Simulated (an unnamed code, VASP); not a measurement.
# One calculation of Al8H, two programs

Contents of INCAR:

```
SYSTEM = Al8H
  PREC = Accurate
  ENCUT = 520
  EDIFF = 1E-6
  ISMEAR = 0
  SIGMA = 0.1
  LREAL = Auto
  LASPH = .True.
  NELM = 80
  ALGO = Normal
  ISIF = 2
  LWAVE = .False.
  LCHARG = .False.
  LDIPOL = .True.
  IDIPOL = 3
  DIPOL = 0.5 0.5 0.292
  GGA = PE
  NBANDS = 40
```

Contents of KPOINTS:

```
Automatic mesh
0
Gamma
  5 4 1
  0 0 0
```

POSCAR

```
Al8H
1.0
    5.7135165837      0.0000000000      0.0000000000
    0.0000000000      8.0801326415      0.0000000000
    0.0000000000      0.0000000000     22.2432786975
Al H
16 2
Direct
    0.2500000000      0.2500000000      0.1798296040
    0.2500000000      0.7500000000      0.1798296040
    0.7500000000      0.2500000000      0.1798296040
    0.7500000000      0.7500000000      0.1798296040
    0.0000000000      0.0000000000      0.2440458181
    0.0000000000      0.5000000000      0.2440458181
    0.5000000000      0.0000000000      0.2440458181
    0.5000000000      0.5000000000      0.2440458181
    0.2500000000      0.2500000000      0.3102598702
    0.2500000000      0.7500000000      0.3102598702
    0.7500000000      0.2500000000      0.3102598702
    0.7500000000      0.7500000000      0.3102598702
    0.0000000000      0.0000000000      0.3705963860
    0.0000000000      0.5000000000      0.3705963860
    0.5000000000      0.0000000000      0.3705963860
    0.5000000000      0.5000000000      0.3705963860
    0.7500000000     -0.1639824566      0.4195999531
    0.7500000000      0.1639824566      0.4195999531
```

Input for the unnamed code:

```yaml
crystal:
  lattice:
    - [5.7135165837, 0.0, 0.0]
    - [0.0, 8.0801326415, 0.0]
    - [0.0, 0.0, 22.2432786975]
  atoms:
    - { symbol: Al, position: [0.25, 0.25, 0.179829604] }
    - { symbol: Al, position: [0.25, 0.75, 0.179829604] }
    - { symbol: Al, position: [0.75, 0.25, 0.179829604] }
    - { symbol: Al, position: [0.75, 0.75, 0.179829604] }
    - { symbol: Al, position: [0.0, 0.0, 0.2440458181] }
    - { symbol: Al, position: [0.0, 0.5, 0.2440458181] }
    - { symbol: Al, position: [0.5, 0.0, 0.2440458181] }
    - { symbol: Al, position: [0.5, 0.5, 0.2440458181] }
    - { symbol: Al, position: [0.25, 0.25, 0.3102598702] }
    - { symbol: Al, position: [0.25, 0.75, 0.3102598702] }
    - { symbol: Al, position: [0.75, 0.25, 0.3102598702] }
    - { symbol: Al, position: [0.75, 0.75, 0.3102598702] }
    - { symbol: Al, position: [0.0, 0.0, 0.370596386] }
    - { symbol: Al, position: [0.0, 0.5, 0.370596386] }
    - { symbol: Al, position: [0.5, 0.0, 0.370596386] }
    - { symbol: Al, position: [0.5, 0.5, 0.370596386] }
    - { symbol: H, position: [0.75, -0.1639824566, 0.4195999531] }
    - { symbol: H, position: [0.75, 0.1639824566, 0.4195999531] }
basis:
  ecutwfc: 420
kpoints:
  mp_grid: { grid: [5, 4, 1] }
hamiltonian:
  xc: pbe
  pseudopotentials: { kind: paw, paw: { folder: soft_1 } }
scf:
  occupations: { method: gaussian, width: 0.1 }
output:
  forces: true
  eigenvalues: true
efield:
  axis: 3
  dipole_correction: true
  ramp_width: 0.04
```

Alike in both runs: task single point; functional PBE; k mesh 5 × 4 × 1; occupations gaussian, width 0.1 eV; no spin polarisation.

```csv
,VASP,unnamed code
version,VASP 6.6.1,unnamed code
potentials or method,"VASP PAW PBE potentials, release 64 (Al, H)","scalar-relativistic, plane waves, PAW"
plane-wave cutoff (eV),520,420
valence electrons in the cell,50,50
```

|  | VASP | unnamed code | unnamed code less VASP |
| --- | --- | --- | --- |
| gap on the k mesh at the Fermi level (eV) | none | none | - |
| rms of the force components (eV/Å) | 0.329 | 0.329 | -0.0002 |

Atom by atom the forces differ by 0.001 eV/Å (rms over components). A gap of «none» marks a metal or a gap that the smearing closes.

Cost of the runs:

- unnamed code: 36 s of wall time on 1 thread of an Arm Neoverse V2, started by `dft run input.yaml --threads 1 --pin off --max-ram 3072MiB --backend cpu --events-out ev --progress --plain --runs-dir out`.

Each run was timed once on a shared host, so it is rough. A time includes anything else that the run computed. The unnamed code was a development build.
